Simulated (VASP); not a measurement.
# Ti (P6_3/mmc) in VASP: a series of runs

The runs below take Ti through single point, with r2SCAN.

Program: VASP 6.6.1. These are calculated values, not measurements. Logs are shortened: lines on timing, memory, paths and dates and some standing lists are left out, and cuts for length are marked.

## 1. The cell of the first run

It takes space group P6_3/mmc (No. 194, hexagonal). The conventional cell has a = 2.936 Å, b = 2.936 Å, c = 4.642 Å, α = 90.00°, β = 90.00°, γ = 120.00°. Ti (site symmetry -6m2) has 12 Ti at 2.87 to 2.94 Å within 3.8 Å.

## 2. Single point, r2SCAN

The input, POSCAR:

```
Ti
1.0
    2.9358559451      0.0000000000      0.0000000000
   -1.4679279726      2.5425258303      0.0000000000
    0.0000000000      0.0000000000      4.6416239676
Ti
2
Direct
    0.3333333333      0.6666666667      0.2500000000
    0.6666666667      0.3333333333      0.7500000000
```

The input, INCAR.step1:

```
SYSTEM = Ti
PREC = Accurate
ENCUT = 520
ISMEAR = 1
SIGMA = 0.01
LREAL = .FALSE.
LASPH = .TRUE.
NELM = 100
NBANDS = 19
GGA = PE
ALGO = Normal
EDIFF = 1E-4
LWAVE = .TRUE.
LCHARG = .FALSE.
```

The input, INCAR.step2:

```
SYSTEM = Ti
PREC = Accurate
ENCUT = 520
EDIFF = 1E-6
ISMEAR = 1
SIGMA = 0.01
LREAL = .FALSE.
LASPH = .TRUE.
NELM = 100
ALGO = Normal
ISIF = 2
LWAVE = .FALSE.
LCHARG = .FALSE.
METAGGA = R2SCAN
LMIXTAU = .TRUE.
NBANDS = 19
ISTART = 1
```

The input, KPOINTS:

```
regular mesh
0
G
  12 12 7
  0 0 0
```

Potentials or basis: VASP PAW PBE potentials, release 64 (Ti_sv).

Command:

```bash
$ cat potpaw_PBE.64/Ti_sv/POTCAR > POTCAR
$ cp INCAR.step1 INCAR
$ mpirun -np 1 vasp_std > vasp.out
$ cp INCAR.step2 INCAR
$ mpirun -np 1 vasp_std > vasp.out
```

OUTCAR:

```text
SYSTEM = Ti
   PREC = Accurate
   ENCUT = 520
   EDIFF = 1E-6
   ISMEAR = 1
   LREAL = .FALSE.
   LASPH = .TRUE.
   NELM = 100
   ISIF = 2
   METAGGA = R2SCAN
   ISTART = 1

 ion  position               nearest neighbor table
   1  0.333  0.667  0.250-   2 2.87   2 2.87   2 2.87   2 2.87   2 2.87   2 2.87
   2  0.667  0.333  0.750-   1 2.87   1 2.87   1 2.87   1 2.87   1 2.87   1 2.87

  LATTYP: Found a hexagonal cell.
 ALAT       =     2.9358559451
 C/A-ratio  =     1.5810121663

  Lattice vectors:

 A1 = (   2.9358559451,   0.0000000000,   0.0000000000)
 A2 = (  -1.4679279726,   2.5425258303,   0.0000000000)
 A3 = (   0.0000000000,   0.0000000000,   4.6416239676)

Analysis of symmetry for initial positions (statically):
=====================================================================
 Subroutine PRICEL returns:
 Original cell was already a primitive cell.

 Routine SETGRP: Setting up the symmetry group for a
 hexagonal supercell.

 Subroutine GETGRP returns: Found 24 space group operations
 (whereof 12 operations were pure point group operations)
 out of a pool of 24 trial point group operations.

The static configuration has the point symmetry D_3d.
 The point group associated with its full space group is D_6h.

Analysis of symmetry for dynamics (positions and initial velocities):
=====================================================================
 Subroutine PRICEL returns:
 Original cell was already a primitive cell.

 Routine SETGRP: Setting up the symmetry group for a
 hexagonal supercell.

 Subroutine GETGRP returns: Found 24 space group operations
 (whereof 12 operations were pure point group operations)
 out of a pool of 24 trial point group operations.

The dynamic configuration has the point symmetry D_3d.
 The point group associated with its full space group is D_6h.

 Subroutine INISYM returns: Found 24 space group operations
 (whereof 12 operations are pure point group operations),
 and found     1 'primitive' translations

----------------------------------------------------------------------------------------

                                     Primitive cell

  volume of cell :      34.6474

  direct lattice vectors                    reciprocal lattice vectors
     2.935855945  0.000000000  0.000000000     0.340616167  0.196654836  0.000000000
    -1.467927973  2.542525830  0.000000000     0.000000000  0.393309672  0.000000000
     0.000000000  0.000000000  4.641623968     0.000000000  0.000000000  0.215441838

  length of vectors
     2.935855945  2.935855945  4.641623968     0.393309672  0.393309672  0.215441838

  position of ions in fractional coordinates (direct lattice)
     0.333333333  0.666666667  0.250000000
     0.666666667  0.333333333  0.750000000

  ion indices of the primitive-cell ions
   primitive index   ion index
                 1           1
                 2           2

----------------------------------------------------------------------------------------

 KPOINTS: regular mesh

Automatic generation of k-mesh.
 Grid dimensions read from file:
 generate k-points for:   12   12    7

 Generating k-lattice:

  Cartesian coordinates                     Fractional coordinates (reciprocal lattice)
     0.028384681  0.016387903  0.000000000     0.083333333  0.000000000  0.000000000
     0.000000000  0.032775806  0.000000000     0.000000000  0.083333333  0.000000000
     0.000000000  0.000000000  0.030777405     0.000000000  0.000000000  0.142857143

  Length of vectors
     0.032775806  0.032775806  0.030777405

  Shift w.r.t. Gamma in fractional coordinates (k-lattice)
     0.000000000  0.000000000  0.000000000

 Subroutine IBZKPT returns following result:
 ===========================================

 Found     76 irreducible k-points:

 Following reciprocal coordinates:
            Coordinates               Weight
  0.000000  0.000000  0.000000      1.000000
  0.083333  0.000000  0.000000      6.000000
  0.166667  0.000000  0.000000      6.000000
  0.250000  0.000000  0.000000      6.000000
  0.333333  0.000000  0.000000      6.000000
  0.416667  0.000000  0.000000      6.000000
[... 16 lines left out ...]
  0.250000  0.000000  0.142857     12.000000
  0.333333  0.000000  0.142857     12.000000
 [... further k-points ...]
   k-points           NKPTS =     76   k-points in BZ     NKDIM =     76   number of bands    NBANDS=     19
   number of dos      NEDOS =    301   number of ions     NIONS =      2
   total plane-waves  NPLWV =  20736
   dimension x,y,z NGX =    24 NGY =   24 NGZ =   36
   dimension x,y,z NGXF=    48 NGYF=   48 NGZF=   72
   ions per type =               2
   NGX,Y,Z   is equivalent  to a cutoff of  13.59, 13.59, 12.89 a.u.
   NGXF,Y,Z  is equivalent  to a cutoff of  27.18, 27.18, 25.79 a.u.
 SYSTEM =  Ti
   PREC   = accura    normal or accurate (medium, high low for compatibility)
   ISTART =      1    job   : 0-new  1-cont  2-samecut
   ICHARG =      0    charge: 1-file 2-atom 10-const
   ISPIN  =      1    spin polarized calculation?
   LNONCOLLINEAR =      F non collinear calculations
   LSORBIT =      F    spin-orbit coupling
   LASPH  =      T    aspherical Exc in radial PAW
   ENCUT  =  520.0 eV  38.22 Ry    6.18 a.u.   5.46  5.46  8.63*2*pi/ulx,y,z
   NELM   =    100;   NELMIN=  2; NELMDL=  0     # of ELM steps
   EDIFF  = 0.1E-05   stopping-criterion for ELM
   LREAL  =      F    real-space projection
   EDIFFG = 0.1E-04   stopping-criterion for IOM
   NSW    =      0    number of steps for IOM
   IBRION =     -1    ionic relax: 0-MD 1-quasi-New 2-CG
   NFREE  =      0    steps in history (QN), initial steepest desc. (CG)
   ISIF   =      2    stress and relaxation
   ISYM   =      2    0-nonsym 1-usesym 2-fastsym
   POTIM  = 0.5000    time-step for ionic-motion
   TEBEG  =    0.0;   TEEND  =   0.0 temperature during run
   PSTRESS=    0.0 pullay stress
   NELECT =      24.0000    total number of electrons
   NUPDOWN=      -1.0000    fix difference up-down
   EMIN   =  10.00;   EMAX   =-10.00  energy-range for DOS
   EFERMI =   0.00;   METHOD = LEGACY
   ISMEAR =     1;   SIGMA  =   0.01  broadening in eV -4-tet -1-fermi 0-gaus
   EFERMI_NEDOS =   21; number of points for ismear=-14 and -15
   IALGO  =     38    algorithm
   IMIX   =      4    mixing-type and parameters
     AMIX     =   0.40;   BMIX     =  1.00
     AMIX_MAG =   1.60;   BMIX_MAG =  1.00
  volume/ion in A,a.u.               =      17.32       116.91
  Fermi-wavevector in a.u.,A,eV,Ry     =   1.448511  2.737289 28.547540  2.098185
  Thomas-Fermi vector in A             =   2.566344
   LORBIT       =      0    0 simple, 1 ext, 2 COOP (PROOUT), +10 PAW based schemes
   METAGGA = R2SCAN    functional components
   LHFCALC =     F    Hartree Fock is set to
   AEXX    =    0.0000 exact exchange contribution
   IVDW    =     0    specifies the selected vdW correction
   LEPSILON=     F    determine dielectric tensor
   LRPA    =     F    only Hartree local field effects (RPA)
 non-spin polarized calculation
 Methfessel and Paxton  Order N= 1 SIGMA  =   0.01
  energy-cutoff  :      520.00
  volume of cell :       34.65
 maximum number of plane-waves:       965
 NGX is ok and might be reduce to    24

 number of electron      24.0000002 magnetization

 Free energy of the ion-electron system (eV)
  ---------------------------------------------------
  ext. energy  EPLUGINS =         0.00000000
  ---------------------------------------------------
  free energy    TOTEN  =       -25.90033914 eV

  energy without entropy =      -25.90035329  energy(sigma->0) =      -25.90034386

 E-fermi :   8.4358     XC(G=0): -12.4086

 val. band max:        8.4227509509   @ k =   0.3333   0.2500   0.2857
 cond. band min:       8.4394979311   @ k =   0.3333   0.1667   0.4286
 fundamental gap:      0.0167469802
 Fermi energy:         8.4358199676

 k-point     1 :       0.0000    0.0000    0.0000
  band No.  band energies     occupation
      1     -50.8052      2.00000
      2     -50.6592      2.00000
      3     -26.3693      2.00000
      4     -25.6985      2.00000
      5     -25.6985      2.00000
      6     -25.6237      2.00000
[... 11 lines left out ...]
     18      10.2502      0.00000
     19      11.8208      0.00000

 k-point     2 :       0.0833    0.0000    0.0000
  band No.  band energies     occupation
      1     -50.7979      2.00000
      2     -50.6564      2.00000
      3     -26.3532      2.00000
      4     -25.7311      2.00000
      5     -25.7094      2.00000
      6     -25.6305      2.00000
[... 11 lines left out ...]
     18      10.1357      0.00000
     19      11.8820      0.00000

 k-point     3 :       0.1667    0.0000    0.0000
  band No.  band energies     occupation
      1     -50.7778      2.00000
      2     -50.6491      2.00000
      3     -26.3072      2.00000
      4     -25.8209      2.00000
      5     -25.7382      2.00000
      6     -25.7187      2.00000
[... 11 lines left out ...]
     18      10.3143      0.00000
     19      12.0093      0.00000

 k-point     4 :       0.2500    0.0000    0.0000
  band No.  band energies     occupation
      1     -50.7490      2.00000
      2     -50.6403      2.00000
      3     -26.2380      2.00000
      4     -25.9450      2.00000
      5     -25.8381      2.00000
      6     -25.7759      2.00000
[... 407 lines left out ...]
     18      10.3988      0.00000
     19      11.9824      0.00000

 k-point    23 :       0.2500    0.0000    0.1429
  band No.  band energies     occupation
      1     -50.7436      2.00000
      2     -50.6457      2.00000
      3     -26.2263      2.00000
      4     -25.9296      2.00000
      5     -25.8666      2.00000
      6     -25.7687      2.00000
[... 11 lines left out ...]
     18      10.7933      0.00000
     19      12.0742      0.00000

 k-point    24 :       0.3333    0.0000    0.1429
  band No.  band energies     occupation
      1     -50.7135      2.00000
      2     -50.6380      2.00000
      3     -26.1861      2.00000
      4     -26.0288      2.00000
      5     -25.9715      2.00000
      6     -25.8041      2.00000
[... 11 lines left out ...]
     18      11.3440      0.00000
     19      12.1391      0.00000

 [... further k-points ...]

------------------------ aborting loop because EDIFF is reached ----------------------------------------

  FORCE on cell =-STRESS in cart. coord.  units (eV):
  Direction    XX          YY          ZZ          XY          YZ          ZX
  --------------------------------------------------------------------------------------
  -------------------------------------------------------------------------------------
  Total        0.0604746      0.0604746      0.0040066     -0.0000000      0.0000000      0.0000000
  in kB        2.7964931      2.7964931      0.1852767     -0.0000000      0.0000000      0.0000000
  external PRESSURE =       1.9260877 kB  Pullay stress =       0.0000000 kB

 VOLUME and BASIS-vectors are now :
 -----------------------------------------------------------------------------
  energy-cutoff  :      520.00
  volume of cell :       34.65
      direct lattice vectors                 reciprocal lattice vectors
     2.935855945  0.000000000  0.000000000     0.340616167  0.196654836  0.000000000
    -1.467927973  2.542525830  0.000000000     0.000000000  0.393309672  0.000000000
     0.000000000  0.000000000  4.641623968     0.000000000  0.000000000  0.215441838

 POSITION                                       TOTAL-FORCE (eV/Angst)
 -----------------------------------------------------------------------------------
     -0.00000      1.69502      1.16041         0.000000     -0.000000      0.000000
      1.46793      0.84751      3.48122        -0.000000      0.000000      0.000000
 -----------------------------------------------------------------------------------
    total drift:                                0.000000     -0.000000      0.000000

  FREE ENERGIE OF THE ION-ELECTRON SYSTEM (eV)
  ---------------------------------------------------
  free  energy   TOTEN  =       -25.9003391405 eV

  energy  without entropy=      -25.9003532920  energy(sigma->0) =      -25.90034386
```

Run time: 85 s. Hardware: 1 thread of Intel Xeon 8481C, shared host; peak memory 0.18 GiB.

What came out:

```
Free energy            : -25.9003 eV
Pressure               : 0.2 GPa
Band gap on the k mesh : zero (bands 12 and 13 overlap by 1.26 eV)
```

Caveat: the PAW data sets were made with another functional, which shifts forces and pressure a little.

## 3. Single point, r2SCAN

POSCAR is that of step 2.

The input, INCAR.step1:

```
  PREC = Accurate
  ENCUT = 520
  ISMEAR = 1
  SIGMA = 0.2
  LREAL = F
  LASPH = T
  NELM = 80
  NBANDS = 19
  GGA = PE
  ALGO = Normal
  EDIFF = 1E-4
  LWAVE = T
  LCHARG = F
```

The input, INCAR.step2:

```
  PREC = Accurate
  ENCUT = 520
  EDIFF = 1E-6
  ISMEAR = 1
  SIGMA = 0.2
  LREAL = F
  LASPH = T
  NELM = 80
  ALGO = Normal
  ISIF = 2
  LWAVE = F
  LCHARG = T
  METAGGA = R2SCAN
  LMIXTAU = T
  LELF = T
  LVHAR = T
  NBANDS = 19
  ISTART = 1
```

The input, KPOINTS:

```
Automatic mesh
0
Gamma
  12 12 7
```

Potentials or basis: VASP PAW PBE potentials, release 64 (Ti_sv).

Command:

```bash
$ cat potpaw_PBE.64/Ti_sv/POTCAR > POTCAR
$ cp INCAR.step1 INCAR
$ mpirun -np 1 vasp_std > vasp.out
$ cp INCAR.step2 INCAR
$ mpirun -np 1 vasp_std > vasp.out
```

It took 96 s on 1 thread of Intel Xeon 8481C, shared host; peak memory 0.18 GiB.

Results (log left out):

```yaml
Free_energy: -25.9000 eV
Pressure: 0.2 GPa
Band_gap_on_the_k_mesh: zero (bands 12 and 13 overlap by 1.26 eV)
```

Stress tensor (GPa, compression positive):
```
0.25 0.00 0.00
0.00 0.25 0.00
0.00 0.00 0.11
```

Levels at points of the mesh, in eV from the Fermi level:
```tsv
k point	band 9	band 10	band 11	band 12	band 13	band 14	band 15	band 16
(0.00, 0.00, 0.00)	-6.64	-2.89	0.57	0.85	0.85	0.97	1.38	1.38
(0.50, 0.00, 0.00)	-2.54	-2.31	-1.96	-0.86	0.59	0.69	1.26	3.53
```

Caveat: the PAW data sets were made with another functional, which shifts forces and pressure a little.

## 4. Single point, r2SCAN

POSCAR is that of step 3.

The input, INCAR.step1:

```
PREC = Accurate
ENCUT = 520
ISMEAR = 0
SIGMA = 1.0
LREAL = F
LASPH = T
NELM = 100
NBANDS = 19
GGA = PE
ALGO = Normal
EDIFF = 1E-4
LWAVE = T
LCHARG = F
```

The input, INCAR.step2:

```
PREC = Accurate
ENCUT = 520
EDIFF = 1E-7
ISMEAR = 0
SIGMA = 1.0
LREAL = F
LASPH = T
NELM = 100
ALGO = Normal
ISIF = 2
LWAVE = F
LCHARG = T
METAGGA = R2SCAN
LMIXTAU = T
LELF = T
LVHAR = T
NBANDS = 19
ISTART = 1
```

KPOINTS is that of step 3.

Command:

```bash
$ cat potpaw_PBE.64/Ti_sv/POTCAR > POTCAR
$ cp INCAR.step1 INCAR
$ mpirun -np 1 vasp_std > vasp.out
$ cp INCAR.step2 INCAR
$ mpirun -np 1 vasp_std > vasp.out
```

Wall time 2.8 min (1 thread of Intel Xeon 8481C, shared host); peak memory 0.19 GiB.

Results (log left out):

```yaml
Free_energy: -26.5194 eV
Pressure: 3.7 GPa
Band_gap_on_the_k_mesh: zero (bands 12 and 13 overlap by 1.28 eV)
```

Stress tensor (GPa, compression positive):
```
3.08 0.00 0.00
0.00 3.08 0.00
0.00 0.00 5.09
```

Levels at points of the mesh, in eV from the Fermi level:
```tsv
k point	band 10	band 11	band 12	band 13	band 14	band 15
(0.00, 0.00, 0.00)	-2.76	0.68	1.00	1.00	1.17	1.54
(0.50, 0.00, 0.00)	-2.19	-1.82	-0.75	0.75	0.84	1.43
```

Caveat: the cell stands under pressure; so wide a smearing shifts energies and pressures; the PAW data sets were made with another functional, which shifts forces and pressure a little.

## 5. The runs side by side

| smearing | gap on the mesh (eV) | pressure (GPa) |
| --- | --- | --- |
| methfessel-paxton 0.01 eV | none | 0.2 |
| methfessel-paxton 0.2 eV | none | 0.2 |
| gaussian 1 eV | none | 3.7 |

Alike in all rows: task single point; level r2SCAN; potentials or basis VASP PAW PBE potentials, release 64 (Ti_sv); no spin polarisation; cell as given; k mesh 12 × 12 × 7; cutoff (eV) 520.

Caveats: the PAW data sets were made with another functional, which shifts forces and pressure a little; the cell stands under pressure (at least some runs); so wide a smearing shifts energies and pressures (at least some runs).

Total energies depend on the potentials used, so only differences within one code and one set of settings carry meaning.

The gap in the log of VASP goes by the Fermi energy; the results here count the filled bands.